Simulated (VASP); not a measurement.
# Yb (Fd-3m) in VASP: notebook

The runs below take Yb through single point, with PBEsol.

Everything below comes from runs of VASP 6.6.1. Logs are shortened: lines on timing, memory, paths and dates and some standing lists are left out, and cuts for length are marked.

## (1) The cell of the first run

It takes space group Fd-3m (No. 227, cubic). The conventional cell has a = 5.222 Å, b = 5.222 Å, c = 5.222 Å, α = 90.00°, β = 90.00°, γ = 90.00°. Within 3.0 Å of Yb (site symmetry -43m) lie 4 Yb at 2.26 Å.

This isn't the form of Yb at room conditions, which is fcc.

## (2) Single point, PBEsol

INCAR reads:

```
SYSTEM = Yb
ALGO     = Normal         ! electronic algorithm
EDIFF    = 1E-6           ! SCF threshold, eV
ENCUT    = 600            ! plane-wave cutoff, eV
GGA      = PS             ! functional
GGA_COMPAT= .FALSE.      
ISIF     = 2              ! what is computed and relaxed
ISMEAR   = -1             ! smearing method
LASPH    = .TRUE.         ! aspherical terms in the spheres
LCHARG   = .FALSE.        ! write CHGCAR
LMAXMIX  = 6              ! l up to which the mixer works
LREAL    = .FALSE.        ! projectors in reciprocal space
LWAVE    = .FALSE.        ! write WAVECAR
NBANDS   = 31             ! bands
NELM     = 200            ! most SCF steps
PREC     = Accurate       ! precision mode
SIGMA    = 0.05           ! smearing width, eV
```

KPOINTS reads:

```
k-points
0
G
  5 5 5
  0 0 0
```

POSCAR reads:

```
Yb
1.0
    0.0000000000      2.6110157570      2.6110157570
    2.6110157570      0.0000000000      2.6110157570
    2.6110157570      2.6110157570      0.0000000000
Yb
2
Direct
    0.0000000000      0.0000000000      0.0000000000
    0.2500000000      0.2500000000      0.2500000000
```

Potentials or basis: VASP PAW PBE potentials, release 64 (Yb).

Run with:

```
$ cat potpaw_PBE.64/Yb/POTCAR > POTCAR
$ mpirun -np 1 vasp_std > vasp.out
```

OUTCAR:

```text
SYSTEM = Yb
   EDIFF = 1E-6
   ENCUT = 600
   GGA = PS
   ISIF = 2
   ISMEAR = -1
   LASPH = .TRUE.
   LREAL = .FALSE.
   NELM = 200
   PREC = Accurate

 ion  position               nearest neighbor table
   1  0.000  0.000  0.000-   2 2.26   2 2.26   2 2.26   2 2.26
   2  0.250  0.250  0.250-   1 2.26   1 2.26   1 2.26   1 2.26

  LATTYP: Found a face centered cubic cell.
 ALAT       =     5.2220315140

  Lattice vectors:

 A1 = (   0.0000000000,   2.6110157570,   2.6110157570)
 A2 = (   2.6110157570,   0.0000000000,   2.6110157570)
 A3 = (   2.6110157570,   2.6110157570,   0.0000000000)

Analysis of symmetry for initial positions (statically):
=====================================================================
 Subroutine PRICEL returns:
 Original cell was already a primitive cell.

 Routine SETGRP: Setting up the symmetry group for a
 face centered cubic supercell.

 Subroutine GETGRP returns: Found 48 space group operations
 (whereof 24 operations were pure point group operations)
 out of a pool of 48 trial point group operations.

The static configuration has the point symmetry T_d .
 The point group associated with its full space group is O_h .

Analysis of symmetry for dynamics (positions and initial velocities):
=====================================================================
 Subroutine PRICEL returns:
 Original cell was already a primitive cell.

 Routine SETGRP: Setting up the symmetry group for a
 face centered cubic supercell.

 Subroutine GETGRP returns: Found 48 space group operations
 (whereof 24 operations were pure point group operations)
 out of a pool of 48 trial point group operations.

The dynamic configuration has the point symmetry T_d .
 The point group associated with its full space group is O_h .

 Subroutine INISYM returns: Found 48 space group operations
 (whereof 24 operations are pure point group operations),
 and found     1 'primitive' translations

----------------------------------------------------------------------------------------

                                     Primitive cell

  volume of cell :      35.6007

  direct lattice vectors                    reciprocal lattice vectors
     0.000000000  2.611015757  2.611015757    -0.191496355  0.191496355  0.191496355
     2.611015757  0.000000000  2.611015757     0.191496355 -0.191496355  0.191496355
     2.611015757  2.611015757  0.000000000     0.191496355  0.191496355 -0.191496355

  length of vectors
     3.692533895  3.692533895  3.692533895     0.331681416  0.331681416  0.331681416

  position of ions in fractional coordinates (direct lattice)
     0.000000000  0.000000000  0.000000000
     0.250000000  0.250000000  0.250000000

  ion indices of the primitive-cell ions
   primitive index   ion index
                 1           1
                 2           2

----------------------------------------------------------------------------------------

 KPOINTS: k-points

Automatic generation of k-mesh.
 Grid dimensions read from file:
 generate k-points for:    5    5    5

 Generating k-lattice:

  Cartesian coordinates                     Fractional coordinates (reciprocal lattice)
    -0.038299271  0.038299271  0.038299271     0.200000000  0.000000000  0.000000000
     0.038299271 -0.038299271  0.038299271     0.000000000  0.200000000  0.000000000
     0.038299271  0.038299271 -0.038299271     0.000000000  0.000000000  0.200000000

  Length of vectors
     0.066336283  0.066336283  0.066336283

  Shift w.r.t. Gamma in fractional coordinates (k-lattice)
     0.000000000  0.000000000  0.000000000

 Subroutine IBZKPT returns following result:
 ===========================================

 Found     10 irreducible k-points:

 Following reciprocal coordinates:
            Coordinates               Weight
  0.000000  0.000000  0.000000      1.000000
  0.200000  0.000000  0.000000      8.000000
  0.400000  0.000000  0.000000      8.000000
  0.200000  0.200000  0.000000      6.000000
  0.400000  0.200000  0.000000     24.000000
 -0.400000  0.200000  0.000000     24.000000
 -0.200000  0.200000  0.000000     12.000000
  0.400000  0.400000  0.000000      6.000000
 -0.400000  0.400000  0.000000     12.000000
 -0.400000  0.400000  0.200000     24.000000
   k-points           NKPTS =     10   k-points in BZ     NKDIM =     10   number of bands    NBANDS=     31
   number of dos      NEDOS =    301   number of ions     NIONS =      2
   total plane-waves  NPLWV =  27000
   dimension x,y,z NGX =    30 NGY =   30 NGZ =   30
   dimension x,y,z NGXF=    60 NGYF=   60 NGZF=   60
   ions per type =               2
   NGX,Y,Z   is equivalent  to a cutoff of  13.51, 13.51, 13.51 a.u.
   NGXF,Y,Z  is equivalent  to a cutoff of  27.01, 27.01, 27.01 a.u.
 SYSTEM =  Yb
   PREC   = accura    normal or accurate (medium, high low for compatibility)
   ISTART =      0    job   : 0-new  1-cont  2-samecut
   ICHARG =      2    charge: 1-file 2-atom 10-const
   ISPIN  =      1    spin polarized calculation?
   LNONCOLLINEAR =      F non collinear calculations
   LSORBIT =      F    spin-orbit coupling
   LASPH  =      T    aspherical Exc in radial PAW
   ENCUT  =  600.0 eV  44.10 Ry    6.64 a.u.   7.37  7.37  7.37*2*pi/ulx,y,z
   NELM   =    200;   NELMIN=  2; NELMDL= -5     # of ELM steps
   EDIFF  = 0.1E-05   stopping-criterion for ELM
   LREAL  =      F    real-space projection
   EDIFFG = 0.1E-04   stopping-criterion for IOM
   NSW    =      0    number of steps for IOM
   IBRION =     -1    ionic relax: 0-MD 1-quasi-New 2-CG
   NFREE  =      0    steps in history (QN), initial steepest desc. (CG)
   ISIF   =      2    stress and relaxation
   ISYM   =      2    0-nonsym 1-usesym 2-fastsym
   POTIM  = 0.5000    time-step for ionic-motion
   TEBEG  =    0.0;   TEEND  =   0.0 temperature during run
   PSTRESS=    0.0 pullay stress
   NELECT =      48.0000    total number of electrons
   NUPDOWN=      -1.0000    fix difference up-down
   EMIN   =  10.00;   EMAX   =-10.00  energy-range for DOS
   EFERMI =   0.00;   METHOD = LEGACY
   ISMEAR =    -1;   SIGMA  =   0.05  broadening in eV -4-tet -1-fermi 0-gaus
   EFERMI_NEDOS =   21; number of points for ismear=-14 and -15
   IALGO  =     38    algorithm
   IMIX   =      4    mixing-type and parameters
     AMIX     =   0.40;   BMIX     =  1.00
     AMIX_MAG =   1.60;   BMIX_MAG =  1.00
  volume/ion in A,a.u.               =      17.80       120.12
  Fermi-wavevector in a.u.,A,eV,Ry     =   1.808572  3.417705 44.503730  3.270932
  Thomas-Fermi vector in A             =   2.867621
   LORBIT       =      0    0 simple, 1 ext, 2 COOP (PROOUT), +10 PAW based schemes
   GGA     = PS    functional components
   LHFCALC =     F    Hartree Fock is set to
   AEXX    =    0.0000 exact exchange contribution
   IVDW    =     0    specifies the selected vdW correction
   LEPSILON=     F    determine dielectric tensor
   LRPA    =     F    only Hartree local field effects (RPA)
 non-spin polarized calculation
  energy-cutoff  :      600.00
  volume of cell :       35.60
 maximum number of plane-waves:      1243
 NGX is ok and might be reduce to    30

 number of electron      47.9999992 magnetization

 Free energy of the ion-electron system (eV)
  ---------------------------------------------------
  ext. energy  EPLUGINS =         0.00000000
  ---------------------------------------------------
  free energy    TOTEN  =        -2.02458185 eV

  energy without entropy =       -2.01892473  energy(sigma->0) =       -2.02175329

 E-fermi :   3.4668     XC(G=0): -13.0915

 val. band max:        3.3110572500   @ k =  -0.4000   0.2000   0.0000
 cond. band min:       3.6850004068   @ k =   0.4000   0.0000   0.0000
 fundamental gap:      0.3739431569
 Fermi energy:         3.4668068944

 k-point     1 :       0.0000    0.0000    0.0000
  band No.  band energies     occupation
      1     -49.8385      2.00000
      2     -47.2498      2.00000
      3     -22.8379      2.00000
      4     -22.8379      2.00000
      5     -22.8379      2.00000
      6     -19.4319      2.00000
[... 23 lines left out ...]
     30      10.4637      0.00000
     31      10.4637      0.00000

 k-point     2 :       0.2000    0.0000    0.0000
  band No.  band energies     occupation
      1     -49.6758      2.00000
      2     -47.4526      2.00000
      3     -23.0264      2.00000
      4     -23.0264      2.00000
      5     -22.9017      2.00000
      6     -19.2811      2.00000
[... 23 lines left out ...]
     30      10.1637      0.00000
     31      10.1637      0.00000

 k-point     3 :       0.4000    0.0000    0.0000
  band No.  band energies     occupation
      1     -49.3253      2.00000
      2     -47.8677      2.00000
      3     -23.2864      2.00000
      4     -23.2864      2.00000
      5     -23.0471      2.00000
      6     -18.9397      2.00000
[... 23 lines left out ...]
     30      12.4117      0.00000
     31      12.4117      0.00000

 k-point     4 :       0.2000    0.2000    0.0000
  band No.  band energies     occupation
      1     -49.6151      2.00000
      2     -47.5267      2.00000
      3     -23.2484      2.00000
      4     -23.2484      2.00000
      5     -22.4736      2.00000
      6     -19.8084      2.00000
[... 23 lines left out ...]
     30       9.9680      0.00000
     31       9.9680      0.00000

 k-point     5 :       0.4000    0.2000    0.0000
  band No.  band energies     occupation
      1     -49.2899      2.00000
      2     -47.9079      2.00000
      3     -23.6327      2.00000
      4     -23.4938      2.00000
      5     -22.2338      2.00000
      6     -19.9109      2.00000
[... 23 lines left out ...]
     30       9.9440      0.00000
     31      11.5956      0.00000

 k-point     6 :      -0.4000    0.2000    0.0000
  band No.  band energies     occupation
      1     -49.1044      2.00000
      2     -48.1145      2.00000
      3     -23.8541      2.00000
      4     -23.4556      2.00000
      5     -22.2521      2.00000
      6     -19.7304      2.00000
[... 23 lines left out ...]
     30      11.2839      0.00000
     31      11.6719      0.00000

 k-point     7 :      -0.2000    0.2000    0.0000
  band No.  band energies     occupation
      1     -49.4311      2.00000
      2     -47.7454      2.00000
      3     -23.5922      2.00000
      4     -23.1772      2.00000
      5     -22.5528      2.00000
      6     -19.5224      2.00000
[... 23 lines left out ...]
     30       9.2834      0.00000
     31       9.6397      0.00000

 k-point     8 :       0.4000    0.4000    0.0000
  band No.  band energies     occupation
      1     -49.0105      2.00000
      2     -48.2164      2.00000
      3     -23.7529      2.00000
      4     -23.7529      2.00000
      5     -21.6114      2.00000
      6     -20.6459      2.00000
[... 23 lines left out ...]
     30      10.8357      0.00000
     31      12.0282      0.00000

 k-point     9 :      -0.4000    0.4000    0.0000
  band No.  band energies     occupation
      1     -48.7422      2.00000
      2     -48.4977      2.00000
      3     -23.9506      2.00000
      4     -23.7322      2.00000
      5     -21.4125      2.00000
      6     -20.6886      2.00000
[... 23 lines left out ...]
     30       9.2536      0.00000
     31      12.0723      0.00000

 k-point    10 :      -0.4000    0.4000    0.2000
  band No.  band energies     occupation
      1     -48.9367      2.00000
      2     -48.2951      2.00000
      3     -23.9151      2.00000
      4     -23.6996      2.00000
      5     -21.6282      2.00000
      6     -20.3956      2.00000
[... 23 lines left out ...]
     30      10.7299      0.00000
     31      11.8509      0.00000

------------------------ aborting loop because EDIFF is reached ----------------------------------------

  FORCE on cell =-STRESS in cart. coord.  units (eV):
  Direction    XX          YY          ZZ          XY          YZ          ZX
  --------------------------------------------------------------------------------------
  -------------------------------------------------------------------------------------
  Total       10.6296701     10.6296701     10.6296701      0.0000000      0.0000000      0.0000000
  in kB      478.3787672    478.3787672    478.3787672      0.0000000      0.0000000      0.0000000
  external PRESSURE =     478.3787672 kB  Pullay stress =       0.0000000 kB

 VOLUME and BASIS-vectors are now :
 -----------------------------------------------------------------------------
  energy-cutoff  :      600.00
  volume of cell :       35.60
      direct lattice vectors                 reciprocal lattice vectors
     0.000000000  2.611015757  2.611015757    -0.191496355  0.191496355  0.191496355
     2.611015757  0.000000000  2.611015757     0.191496355 -0.191496355  0.191496355
     2.611015757  2.611015757  0.000000000     0.191496355  0.191496355 -0.191496355

 POSITION                                       TOTAL-FORCE (eV/Angst)
 -----------------------------------------------------------------------------------
      0.00000      0.00000      0.00000         0.000000      0.000000      0.000000
      1.30551      1.30551      1.30551        -0.000000     -0.000000     -0.000000
 -----------------------------------------------------------------------------------
    total drift:                                0.000000     -0.000000      0.000000

  FREE ENERGIE OF THE ION-ELECTRON SYSTEM (eV)
  ---------------------------------------------------
  free  energy   TOTEN  =        -2.0245818494 eV

  energy  without entropy=       -2.0189247274  energy(sigma->0) =       -2.02175329
```

Run time: 67 s. Hardware: 1 thread of Intel Xeon (Emerald Rapids), shared host; peak memory 0.18 GiB.

Results:

| Item | Value |
| --- | --- |
| Free energy | -2.0246 eV |
| Pressure | 47.8 GPa |
| Band gap on the k mesh | zero (bands 24 and 25 overlap by 0.46 eV) |

Caveat: the k points lie up to 0.42 Å⁻¹ apart; the PAW data sets were made with another functional, which shifts forces and pressure a little; spin-orbit coupling is left out, which moves the levels of the heavy elements.

(Part 1 of 2 ends here.)

The gap in the log of VASP goes by the Fermi energy; the results here count the filled bands.